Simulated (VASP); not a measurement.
# Zn2S (P6/mmm) in VASP: notebook

Zn2S is run at these levels: PBE; tasks: relaxation of cell and atoms, single point.

Program: VASP 6.6.1. These are calculated values, not measurements. Logs are shortened: lines on timing, memory, paths and dates and some standing lists are left out, and cuts for length are marked.

**1. The cell of the first run**

It takes space group P6/mmm (No. 191, hexagonal). The conventional cell has a = 3.659 Å, b = 3.659 Å, c = 3.695 Å, α = 90.00°, β = 90.00°, γ = 120.00°. Within 2.9 Å of Zn (site symmetry -6m2) lie 3 Zn at 2.11 Å and 6 S at 2.81 Å. S (site symmetry 6/mmm) has 12 Zn at 2.81 Å and 8 S at 3.66 to 3.70 Å within 3.7 Å.

The cell was generated, and may not be a known phase.

**2. Relaxation of cell and atoms, PBE**

Contents of INCAR:

```
  PREC = Accurate
  ENCUT = 500
  EDIFF = 1E-7
  ISMEAR = 0
  SIGMA = 0.2
  LREAL = False
  LASPH = True
  NELM = 120
  ALGO = Normal
  ISIF = 3
  LWAVE = False
  LCHARG = False
  GGA = PE
  IBRION = 2
  NSW = 36
  EDIFFG = -0.08
  GGA_COMPAT = False
  NELMIN = 4
```

Contents of KPOINTS:

```
Automatic mesh
0
Gamma
  6 6 5
```

Contents of POSCAR:

```
Zn2S
1.0
    3.6589526100      0.0000000000      0.0000000000
   -1.8294763000      3.1687459100      0.0000000000
    0.0000000000      0.0000000000      3.6952980400
Zn S
2 1
Direct
    0.3333333300      0.6666666700      0.5000000000
    0.6666666700      0.3333333300      0.5000000000
    0.0000000000      0.0000000000      0.0000000000
```

Potentials or basis: VASP PAW PBE potentials, release 64 (Zn, S).

Launch:

```sh
cat potpaw_PBE.64/Zn/POTCAR potpaw_PBE.64/S/POTCAR > POTCAR
mpirun -np 1 vasp_std > vasp.out
```

OUTCAR:

```text
PREC = Accurate
   ENCUT = 500
   EDIFF = 1E-7
   ISMEAR = 0
   LREAL = False
   LASPH = True
   NELM = 120
   ISIF = 3
   GGA = PE
   IBRION = 2
   NSW = 36
   EDIFFG = -0.08
   NELMIN = 4

 ion  position               nearest neighbor table
   1  0.333  0.667  0.500-   2 2.11   2 2.11   2 2.11   3 2.81   3 2.81   3 2.81   3 2.81   3 2.81
                             3 2.81
   2  0.667  0.333  0.500-   1 2.11   1 2.11   1 2.11   3 2.81   3 2.81   3 2.81   3 2.81   3 2.81
                             3 2.81
   3  0.000  0.000  0.000-   1 2.81   2 2.81   1 2.81   2 2.81   1 2.81   1 2.81   2 2.81   2 2.81
                             2 2.81   2 2.81   1 2.81   1 2.81

  LATTYP: Found a hexagonal cell.
 ALAT       =     3.6589526100
 C/A-ratio  =     1.0099332880

  Lattice vectors:

 A1 = (   3.6589526100,   0.0000000000,   0.0000000000)
 A2 = (  -1.8294763000,   3.1687459100,   0.0000000000)
 A3 = (   0.0000000000,   0.0000000000,   3.6952980400)

Analysis of symmetry for initial positions (statically):
=====================================================================
 Subroutine PRICEL returns:
 Original cell was already a primitive cell.

 Routine SETGRP: Setting up the symmetry group for a
 hexagonal supercell.

 Subroutine GETGRP returns: Found 24 space group operations
 (whereof 24 operations were pure point group operations)
 out of a pool of 24 trial point group operations.

The static configuration has the point symmetry D_6h.

Analysis of symmetry for dynamics (positions and initial velocities):
=====================================================================
 Subroutine PRICEL returns:
 Original cell was already a primitive cell.

 Routine SETGRP: Setting up the symmetry group for a
 hexagonal supercell.

 Subroutine GETGRP returns: Found 24 space group operations
 (whereof 24 operations were pure point group operations)
 out of a pool of 24 trial point group operations.

The dynamic configuration has the point symmetry D_6h.

 Subroutine INISYM returns: Found 24 space group operations
 (whereof 24 operations are pure point group operations),
 and found     1 'primitive' translations

----------------------------------------------------------------------------------------

                                     Primitive cell

  volume of cell :      42.8444

  direct lattice vectors                    reciprocal lattice vectors
     3.658952610  0.000000000  0.000000000     0.273302255  0.157791130  0.000000000
    -1.829476300  3.168745910  0.000000000     0.000000000  0.315582261  0.000000000
     0.000000000  0.000000000  3.695298040     0.000000000  0.000000000  0.270614167

  length of vectors
     3.658952610  3.658952606  3.695298040     0.315582261  0.315582261  0.270614167

  position of ions in fractional coordinates (direct lattice)
     0.333333330  0.666666670  0.500000000
     0.666666670  0.333333330  0.500000000
     0.000000000  0.000000000  0.000000000

  ion indices of the primitive-cell ions
   primitive index   ion index
                 1           1
                 2           2
                 3           3

----------------------------------------------------------------------------------------

 KPOINTS: Automatic mesh

Automatic generation of k-mesh.
 Grid dimensions read from file:
 generate k-points for:    6    6    5

 Generating k-lattice:

  Cartesian coordinates                     Fractional coordinates (reciprocal lattice)
     0.045550376  0.026298522  0.000000000     0.166666667  0.000000000  0.000000000
     0.000000000  0.052597044  0.000000000     0.000000000  0.166666667  0.000000000
     0.000000000  0.000000000  0.054122833     0.000000000  0.000000000  0.200000000

  Length of vectors
     0.052597044  0.052597044  0.054122833

  Shift w.r.t. Gamma in fractional coordinates (k-lattice)
     0.000000000  0.000000000  0.000000000

 Subroutine IBZKPT returns following result:
 ===========================================

 Found     21 irreducible k-points:

 Following reciprocal coordinates:
            Coordinates               Weight
  0.000000  0.000000  0.000000      1.000000
  0.166667  0.000000  0.000000      6.000000
  0.333333  0.000000  0.000000      6.000000
  0.500000 -0.000000  0.000000      3.000000
  0.166667  0.166667  0.000000      6.000000
  0.333333  0.166667  0.000000     12.000000
[... 13 lines left out ...]
  0.333333  0.166667  0.400000     24.000000
  0.333333  0.333333  0.400000      4.000000
   k-points           NKPTS =     21   k-points in BZ     NKDIM =     21   number of bands    NBANDS=     19
   number of dos      NEDOS =    301   number of ions     NIONS =      3
   total plane-waves  NPLWV =  21952
   dimension x,y,z NGX =    28 NGY =   28 NGZ =   28
   dimension x,y,z NGXF=    56 NGYF=   56 NGZF=   56
   ions per type =               2   1
   NGX,Y,Z   is equivalent  to a cutoff of  12.72, 12.72, 12.60 a.u.
   NGXF,Y,Z  is equivalent  to a cutoff of  25.44, 25.44, 25.19 a.u.
 SYSTEM =  unknown system
   PREC   = accura    normal or accurate (medium, high low for compatibility)
   ISTART =      0    job   : 0-new  1-cont  2-samecut
   ICHARG =      2    charge: 1-file 2-atom 10-const
   ISPIN  =      1    spin polarized calculation?
   LNONCOLLINEAR =      F non collinear calculations
   LSORBIT =      F    spin-orbit coupling
   LASPH  =      T    aspherical Exc in radial PAW
   ENCUT  =  500.0 eV  36.75 Ry    6.06 a.u.   6.67  6.67  6.74*2*pi/ulx,y,z
   NELM   =    120;   NELMIN=  4; NELMDL= -5     # of ELM steps
   EDIFF  = 0.1E-06   stopping-criterion for ELM
   LREAL  =      F    real-space projection
   EDIFFG = -.8E-01   stopping-criterion for IOM
   NSW    =     36    number of steps for IOM
   IBRION =      2    ionic relax: 0-MD 1-quasi-New 2-CG
   NFREE  =      1    steps in history (QN), initial steepest desc. (CG)
   ISIF   =      3    stress and relaxation
   ISYM   =      2    0-nonsym 1-usesym 2-fastsym
   POTIM  = 0.5000    time-step for ionic-motion
   TEBEG  =    0.0;   TEEND  =   0.0 temperature during run
   PSTRESS=    0.0 pullay stress
   NELECT =      30.0000    total number of electrons
   NUPDOWN=      -1.0000    fix difference up-down
   EMIN   =  10.00;   EMAX   =-10.00  energy-range for DOS
   EFERMI =   0.00;   METHOD = LEGACY
   ISMEAR =     0;   SIGMA  =   0.20  broadening in eV -4-tet -1-fermi 0-gaus
   EFERMI_NEDOS =   21; number of points for ismear=-14 and -15
   IALGO  =     38    algorithm
   IMIX   =      4    mixing-type and parameters
     AMIX     =   0.40;   BMIX     =  1.00
     AMIX_MAG =   1.60;   BMIX_MAG =  1.00
  volume/ion in A,a.u.               =      14.28        96.38
  Fermi-wavevector in a.u.,A,eV,Ry     =   1.453731  2.747153 28.753649  2.113334
  Thomas-Fermi vector in A             =   2.570963
   LORBIT       =      0    0 simple, 1 ext, 2 COOP (PROOUT), +10 PAW based schemes
   GGA     = PE    functional components
   LHFCALC =     F    Hartree Fock is set to
   AEXX    =    0.0000 exact exchange contribution
   IVDW    =     0    specifies the selected vdW correction
   LEPSILON=     F    determine dielectric tensor
   LRPA    =     F    only Hartree local field effects (RPA)
 conjugate gradient relaxation of ions
 non-spin polarized calculation
 Gauss-broadening in eV      SIGMA  =   0.20
  energy-cutoff  :      500.00
  volume of cell :       42.84
 maximum number of plane-waves:      1113
 NGX is ok and might be reduce to    28

--------------------------------------- Ionic step        1  -------------------------------------------

 number of electron      30.0000017 magnetization

 Free energy of the ion-electron system (eV)
  ---------------------------------------------------
  ext. energy  EPLUGINS =         0.00000000
  ---------------------------------------------------
  free energy    TOTEN  =        -3.96738608 eV

  energy without entropy =       -3.94319173  energy(sigma->0) =       -3.95528890

 E-fermi :   5.2714     XC(G=0): -11.6404

 val. band max:        5.2583251681   @ k =   0.3333   0.3333   0.2000
 cond. band min:       5.2953604899   @ k =   0.3333   0.0000   0.2000
 fundamental gap:      0.0370353218
 Fermi energy:         5.2714338981

 k-point     1 :       0.0000    0.0000    0.0000
  band No.  band energies     occupation
      1      -9.5534      2.00000
      2      -3.7825      2.00000
      3      -3.2180      2.00000
      4      -3.2180      2.00000
      5      -3.0687      2.00000
      6      -3.0687      2.00000
[... 11 lines left out ...]
     18       9.8751      0.00000
     19      12.5219      0.00000
[... 460 lines left out ...]
 POSITION                                       TOTAL-FORCE (eV/Angst)
 -----------------------------------------------------------------------------------
     -0.00000      2.11250      1.84765         0.000000     -0.000000      0.000000
      1.82948      1.05625      1.84765        -0.000000      0.000000     -0.000000
      0.00000      0.00000      0.00000         0.000000      0.000000      0.000000
 -----------------------------------------------------------------------------------
    total drift:                                0.000000      0.000000      0.000000

  FREE ENERGIE OF THE ION-ELECTRON SYSTEM (eV)
  ---------------------------------------------------
  free  energy   TOTEN  =        -3.9673860776 eV

  energy  without entropy=       -3.9431917280  energy(sigma->0) =       -3.95528890

--------------------------------------- Ionic step        2  -------------------------------------------

 number of electron      29.9999994 magnetization

 E-fermi :   1.7717     XC(G=0):  -9.7204

 val. band max:        1.6696311866   @ k =   0.0000   0.0000   0.4000
 cond. band min:       1.7830682009   @ k =   0.1667   0.1667   0.2000
 fundamental gap:      0.1134370142
 Fermi energy:         1.7717202914

 k-point     1 :       0.0000    0.0000    0.0000
  band No.  band energies     occupation
      1     -10.5518      2.00000
      2      -5.5026      2.00000
      3      -5.3152      2.00000
      4      -5.3152      2.00000
      5      -5.2296      2.00000
      6      -5.2296      2.00000
[... 11 lines left out ...]
     18       5.6036      0.00000
     19       7.4714      0.00000
[... 682 lines left out ...]
 POSITION                                       TOTAL-FORCE (eV/Angst)
 -----------------------------------------------------------------------------------
     -0.00000      2.43041      1.75299        -0.000000     -0.000000      0.000000
      2.10479      1.21520      1.75299        -0.000000      0.000000     -0.000000
      4.20959      0.00000      3.50598         0.000000      0.000000     -0.000000
 -----------------------------------------------------------------------------------
    total drift:                                0.000000      0.000000      0.000000

  FREE ENERGIE OF THE ION-ELECTRON SYSTEM (eV)
  ---------------------------------------------------
  free  energy   TOTEN  =        -5.4545705557 eV

  energy  without entropy=       -5.4189326301  energy(sigma->0) =       -5.43675159

--------------------------------------- Ionic step        9  -------------------------------------------

 number of electron      30.0000028 magnetization

 Free energy of the ion-electron system (eV)
  ---------------------------------------------------
  ext. energy  EPLUGINS =         0.00000000
  ---------------------------------------------------
  free energy    TOTEN  =        -5.45573566 eV

  energy without entropy =       -5.42102331  energy(sigma->0) =       -5.43837949

 E-fermi :   3.2448     XC(G=0): -10.4842

 val. band max:        3.2396768723   @ k =   0.1667   0.1667   0.2000
 cond. band min:       3.2786500253   @ k =   0.5000  -0.0000   0.2000
 fundamental gap:      0.0389731531
 Fermi energy:         3.2448192888

 k-point     1 :       0.0000    0.0000    0.0000
  band No.  band energies     occupation
      1     -10.1672      2.00000
      2      -4.5125      2.00000
      3      -4.2904      2.00000
      4      -4.2904      2.00000
      5      -4.1784      2.00000
      6      -4.1784      2.00000
[... 11 lines left out ...]
     18       7.0652      0.00000
     19       8.7532      0.00000
[... 460 lines left out ...]
 POSITION                                       TOTAL-FORCE (eV/Angst)
 -----------------------------------------------------------------------------------
     -0.00000      2.44721      1.75194         0.000000     -0.000000     -0.000000
      2.11935      1.22361      1.75194        -0.000000      0.000000      0.000000
     -0.00000      0.00000      0.00000        -0.000000      0.000000      0.000000
 -----------------------------------------------------------------------------------
    total drift:                                0.000000      0.000000      0.000000

  FREE ENERGIE OF THE ION-ELECTRON SYSTEM (eV)
  ---------------------------------------------------
  free  energy   TOTEN  =        -5.4557356644 eV

  energy  without entropy=       -5.4210233113  energy(sigma->0) =       -5.43837949

 reached required accuracy - stopping structural energy minimisation
```

Wall time 97 s (1 thread of Intel Xeon 8259CL, shared host); peak memory 0.16 GiB.

Results:

- Free energy: -5.4557 eV
- Relaxed volume: 18.17 Å³/atom
- Relaxed cell: a = 4.239 Å, b = 4.239 Å, c = 3.504 Å, α = 90.00°, β = 90.00°, γ = 120.00°
- Space group after relaxing (to 0.1 Å): P6/mmm (No. 191)
- Energy gained by relaxing: 496.1 meV/atom
- Ionic steps: 9
- Pressure after relaxing: -0.2 GPa
- Band gap on the k mesh: zero (bands 15 and 16 overlap by 3.16 eV)

Step by step:
```csv
step,energy change (eV),largest force (eV/Å),pressure (GPa),volume (Å³)
1,0.0000,0.0000,33.68,42.84
2,-1.2830,0.0000,-6.04,63.83
3,-1.4291,0.0000,-0.57,56.46
4,-1.4302,0.0000,-1.27,57.13
5,-1.4302,0.0000,-0.95,56.83
6,-1.4591,0.0000,-0.54,55.94
7,-1.4844,0.0000,0.26,54.48
8,-1.4872,0.0000,0.68,53.80
9,-1.4883,0.0000,-0.24,54.52
```

Final structure:
```
Zn S
1.0
     4.23869    0.00000    0.00000
    -2.11935    3.67082    0.00000
     0.00000    0.00000    3.50388
Zn S
2 1
Direct
  0.33333 0.66667 0.50000
  0.66667 0.33333 0.50000
  0.00000 0.00000 0.00000
```

Caveat: the volume moved by over 15 % at a fixed basis, so the end points are rough.

(Part 1 of 2 ends here.)

The gap in the log of VASP goes by the Fermi energy; the results here count the filled bands.